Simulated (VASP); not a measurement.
Runs of VASP 6.6.1 on V. The structure is that of space group Im-3m (No. 229), or close to it. The cells are those of the table. 

| task | cell | gap on the mesh (eV) | pressure (GPa) | moment (μB) |
| --- | --- | --- | --- | --- |
| single point | a = 2.544 Å, angles 109.5°, 1 atom | none | 12.7 | 0.00 |
| electric field gradients | a = 2.622 Å, angles 109.5°, 1 atom | none | -4.8 | 0.00 |
| single point | a = 2.570 Å, angles 109.5°, 1 atom | none | (a) | 0.00 |
| single point | a = 2.647 Å, angles 109.5°, 1 atom | none | -9.2 | 0.00 |
| electric field gradients | a = 2.647 Å, angles 109.5°, 1 atom | none | -9.2 | 0.00 |

Alike in all rows: level PBE; potentials or basis VASP PAW PBE potentials, release 64 (V_sv); spin collinear, ferromagnetic start; k mesh 16 × 16 × 16; cutoff (eV) 520; smearing fermi-dirac 0.05 eV.

**Question.** Fill in the values left out.

**Answer.** (a) 6.1.

Caveats: the moments typed at the start vanished in this run; the cell stands under tension (at least some runs); the cell stands under pressure (at least some runs).

A gap of «none» marks levels without a gap at the run's occupations.

Timing: 5 timed runs behind this needed 36 to 52 s of wall time each (median 46 s), on one MPI rank of AMD EPYC 7R13. Launch command: `mpirun -np 1 vasp_std > vasp.out`. The hosts were shared with other jobs.
